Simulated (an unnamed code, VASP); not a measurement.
# Sr: VASP beside the unnamed code

The input POSCAR:

```
Sr
1.0
    4.4314720717      0.0000000000      0.0000000000
   -2.2157360359      3.8377673903      0.0000000000
    0.0000000000      0.0000000000      6.6687996254
Sr
2
Direct
    0.3333333333      0.6666666667      0.2500000000
    0.6666666667      0.3333333333      0.7500000000
```

INCAR.step1

```
PREC = Accurate ; ENCUT = 520
ISMEAR = 0 ; SIGMA = 0.15
LREAL = False ; LASPH = True
NELM = 80 ; NBANDS = 17
GGA = PE ; ALGO = Normal
EDIFF = 1E-4 ; LWAVE = True
LCHARG = False
```

Contents of INCAR.step2:

```
PREC = Accurate ; ENCUT = 520
EDIFF = 1E-6 ; ISMEAR = 0
SIGMA = 0.15 ; LREAL = False
LASPH = True ; NELM = 80
ALGO = Normal ; ISIF = 2
LWAVE = False ; LCHARG = False
METAGGA = R2SCAN ; LMIXTAU = True
NBANDS = 17 ; ISTART = 1
```

File KPOINTS:

```
regular mesh
0
Gamma
  12 12 8
```

Input for the unnamed code:

```yaml
crystal:
  lattice:
    - [4.4314720717, 0.0, 0.0]
    - [-2.2157360359, 3.8377673903, 0.0]
    - [0.0, 0.0, 6.6687996254]
  atoms:
    - { symbol: Sr, position: [0.3333333333, 0.6666666667, 0.25] }
    - { symbol: Sr, position: [0.6666666667, 0.3333333333, 0.75] }
basis:
  ecutwfc: 500
kpoints:
  mp_grid: { grid: [12, 12, 8] }
hamiltonian:
  xc: r2scan
scf:
  occupations: { method: gaussian, width: 0.15 }
output:
  forces: true
  stress: true
  eigenvalues: true
  write_density: true
  write_potential: true
  elf: true
  volumetric_format: npy
```

Alike in both runs: task single point; functional r2SCAN; k mesh 12 × 12 × 8; occupations gaussian, width 0.15 eV; no spin polarisation.

|  | VASP | unnamed code |
| --- | --- | --- |
| version | VASP 6.6.1 | unnamed code |
| potentials or method | VASP PAW PBE potentials, release 64 (Sr_sv) | scalar-relativistic, plane waves, PAW |
| plane-wave cutoff (eV) | 520 | 500 |
| valence electrons in the cell | 20 | 20 |

|  | VASP | unnamed code | unnamed code less VASP |
| --- | --- | --- | --- |
| gap on the k mesh at the Fermi level (eV) | none | none | - |
| pressure (GPa) | 0.2 | 0.2 | -0.02 |
| traceless stress, the component that is largest in VASP (GPa) | 1.12 | 1.12 | -0.003 |

VASP's potentials were made for PBE, not for r2SCAN. A gap of «none» marks a metal or a gap that the smearing closes. With one functional, cell and mesh, what is left measures potentials, basis and numerics.

How long it took:

|  | VASP | unnamed code |
| --- | --- | --- |
| wall time | not given | 32 s |
| run on | 1 core | 1 thread |
| processor | Intel Xeon 6975P-C (Granite Rapids) | Arm Neoverse V2 |
| launch command | `mpirun -np 1 vasp_std > vasp.out` | `dft run input.yaml --threads 1 --pin off --max-ram 2560MiB --backend cpu --events-out ev --progress --plain --runs-dir out` |

Each time is that of a single run on a shared host, so it is rough. A time includes anything else that the run computed. The unnamed code was a development build. These times show the scale of the cost.
